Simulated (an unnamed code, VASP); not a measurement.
Two plane-wave programs on MoSe

INCAR

```
SYSTEM = MoSe
ALGO = Normal
EDIFF = 1E-7
EDIFFG = -0.01
ENCUT = 500
GGA = PE
GGA_COMPAT = .FALSE.
IBRION = 2
ISIF = 3
ISMEAR = 0
LASPH = .TRUE.
LCHARG = .FALSE.
LDAU = .TRUE.
LDAUJ = 0 0
LDAUL = 2 -1
LDAUPRINT = 1
LDAUTYPE = 2
LDAUU = 4.38 0
LMAXMIX = 4
LREAL = .FALSE.
LWAVE = .FALSE.
NELM = 200
NELMIN = 4
NSW = 80
PREC = Accurate
SIGMA = 0.1
```

The input KPOINTS:

```
k-points
0
G
  12 12 12
  0 0 0
```

POSCAR

```
MoSe
1.0
    0.0000000000      2.8639245983      2.8639245983
    2.8639245983      0.0000000000      2.8639245983
    2.8639245983      2.8639245983      0.0000000000
Mo Se
1 1
Direct
    0.0000000000      0.0000000000      0.0000000000
    0.5000000000      0.5000000000      0.5000000000
```

Input for the unnamed code:

```yaml
crystal:
  lattice:
    - [0.0, 2.8639245983, 2.8639245983]
    - [2.8639245983, 0.0, 2.8639245983]
    - [2.8639245983, 2.8639245983, 0.0]
  atoms:
    - { symbol: Mo, position: [0.0, 0.0, 0.0] }
    - { symbol: Se, position: [0.5, 0.5, 0.5] }
basis:
  ecutwfc: 420
kpoints:
  mp_grid: { grid: [12, 12, 12] }
hamiltonian:
  xc: pbe
  hubbard: { sites: [{ species: Mo, l: d, u_eff: 4.38 }] }
scf:
  occupations: { method: gaussian, width: 0.1 }
output:
  forces: true
  stress: true
  eigenvalues: true
relax:
  adjacent_minimum: "off"
  f_tol: 0.01
  max_steps: 60
  cell: { stress_tol: 0.05 }
```

Alike in both runs: task relaxation of cell and atoms; functional PBE; k mesh 12 × 12 × 12; occupations gaussian, width 0.1 eV; no spin polarisation; Hubbard terms Mo d U = 4.38 eV.

|  | VASP | unnamed code |
| --- | --- | --- |
| version | VASP 6.6.1 | unnamed code |
| potentials or method | VASP PAW PBE potentials, release 64 (Mo_sv, Se), cutoff 500 eV | scalar-relativistic, plane waves, PAW |
| valence electrons in the cell | 20 | 30 |

The unnamed code gave:

* gap on the k mesh at the Fermi level, each at its own relaxed structure (eV): none
* relaxed volume (Å³/atom): 18.51
* relaxed cell length with the largest relative difference (Å): 3.741

Task: What did VASP give for the same quantities?

Result: gap on the k mesh at the Fermi level, each at its own relaxed structure (eV): none; relaxed volume (Å³/atom): 18.62; relaxed cell length with the largest relative difference (Å): 3.748.

The programs project onto different local orbitals, so the same U acts differently, and such runs can settle in different states. A gap of «none» marks a metal or a gap that the smearing closes. VASP's potentials hold 20 valence electrons a cell and the unnamed code's 30, so a difference there can come from the potentials and not from the codes. The unnamed code's warnings: filled band counts differ across k points.

Noted on VASP's run: the volume moved by over 15 %.

Time and hardware:

|  | unnamed code | VASP |
| --- | --- | --- |
| wall time | 58 s | not given |
| run on | 1 thread | 1 core |
| processor | Intel Xeon at 2.5 GHz (Skylake/Cascade Lake) | Intel Xeon 6975P-C (Granite Rapids) |
| launch command | `dft run input.yaml --threads 1 --pin off --max-ram 2560MiB --backend cpu --events-out ev --progress --plain --runs-dir out` | `mpirun -np 1 vasp_std > vasp.out` |

Each time is that of a single run on a shared host, so it is rough. The unnamed code's time covers its whole relaxation, of 6 steps. The unnamed code was a development build. These times show the scale of the cost.
